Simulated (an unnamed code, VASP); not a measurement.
NbC7 in VASP and in the unnamed code

```
Nb C
1.0
     4.21597    0.00000    0.00000
    -2.10798    3.65114    0.00000
     0.00000    0.00000   12.26522
Nb C
2 14
Cartesian
  0.0000 2.4341 0.9589
  2.1080 1.2170 11.3064
  0.0000 2.4341 11.3234
  2.1080 1.2170 0.9418
  0.7021 1.2169 4.0109
  -0.7021 1.2169 4.0109
  0.7031 3.6507 4.0109
  -0.7031 3.6507 4.0109
  1.4052 2.4347 4.0109
  -1.4052 2.4347 4.0109
  3.5132 1.2165 8.2543
  2.8111 0.0004 8.2543
  0.7028 1.2165 8.2543
  1.4049 0.0004 8.2543
  1.4059 2.4343 8.2543
  2.8101 2.4343 8.2543
```

Alike in both runs: functional PBE; k mesh 4 × 4 × 2; occupations gaussian, width 0.2 eV; no spin polarisation.

The unnamed code relaxed the structure, and its values are those at the end. VASP's run is a single point on that final structure, the one shown.

|  | VASP | unnamed code |
| --- | --- | --- |
| version | VASP 6.6.1 | unnamed code |
| potentials or method | VASP PAW PBE potentials, release 64 (Nb_sv, C) | scalar-relativistic, plane waves, PAW |
| plane-wave cutoff (eV) | 520 | 420 |
| valence electrons in the cell | 82 | 82 |

```csv
,VASP,unnamed code,unnamed code less VASP
gap on the k mesh at the Fermi level (eV),none,none,-
pressure (GPa),0.0,-0.1,-0.20
rms of the force components (eV/Å),0.015,0.013,-0.0020
```

A gap of «none» marks a metal or a gap that the smearing closes. With one functional, cell and mesh, what is left measures potentials, basis and numerics.

The k mesh is coarse, so the values compare programs but aren't converged.

Run times:

|  | VASP | unnamed code |
| --- | --- | --- |
| wall time | not given | 62 s |
| run on | 1 core | 1 thread |
| processor | Intel Xeon Platinum 8488C (Sapphire Rapids) | Arm Neoverse V2 |
| launch command | `mpirun -np 1 vasp_std > vasp.out` | `dft run input.yaml --threads 1 --pin off --max-ram 2560MiB --backend cpu --events-out ev --progress --plain --runs-dir out` |

Each time is that of a single run on a host shared with other jobs, which can slow it. The unnamed code's time covers its whole relaxation, of 10 steps. The unnamed code was a development build. These times show the scale of the cost.
